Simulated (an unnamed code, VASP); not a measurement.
Si16B in VASP and in the unnamed code

```
Si B
1.0
     0.00000    5.43000    5.43000
     5.43000    0.00000    5.43000
     5.43000    5.43000    0.00000
Si B
16 1
Cartesian
  0.0000 0.0000 0.0000
  1.3575 1.3575 1.3575
  2.7150 2.7150 0.0000
  4.0725 4.0725 1.3575
  2.7150 0.0000 2.7150
  4.0725 1.3575 4.0725
  5.4300 2.7150 2.7150
  6.7875 4.0725 4.0725
  0.0000 2.7150 2.7150
  1.3575 4.0725 4.0725
  2.7150 5.4300 2.7150
  4.0725 6.7875 4.0725
  2.7150 2.7150 5.4300
  4.0725 4.0725 6.7875
  5.4300 5.4300 5.4300
  6.7875 6.7875 6.7875
  4.0340 4.0289 4.0832
```

Alike in both runs: task relaxation of the atoms; functional PBE; dispersion D3(BJ); k mesh 2 × 2 × 2; occupations fermi-dirac, width 0.02 eV; collinear spin.

|  | VASP | unnamed code |
| --- | --- | --- |
| version | VASP 6.6.1 | unnamed code |
| potentials or method | VASP PAW PBE potentials, release 64 (Si, B) | scalar-relativistic, plane waves, PAW |
| plane-wave cutoff (eV) | 520 | 420 |
| valence electrons in the cell | 67 | 67 |

|  | VASP | unnamed code | unnamed code less VASP |
| --- | --- | --- | --- |
| net moment per atom (μB) | 0.00 | 0.00 | 0.000 |

The unnamed code's warnings: filled band counts differ across k points, seeded moment not kept.

The k mesh is coarse, so the values compare programs but aren't converged.

Cost of the runs:

- unnamed code: 19 s of wall time on 1 thread of an Intel Xeon 6975P-C (Granite Rapids), started by `dft run input.yaml --threads 1 --pin off --max-ram 3072MiB --backend cpu --events-out ev --progress --plain --runs-dir out`.

Each time is that of a single run on a shared host, so it is rough. The unnamed code's time covers its whole relaxation, of 3 steps. The unnamed code was a development build. These times show the scale of the cost.
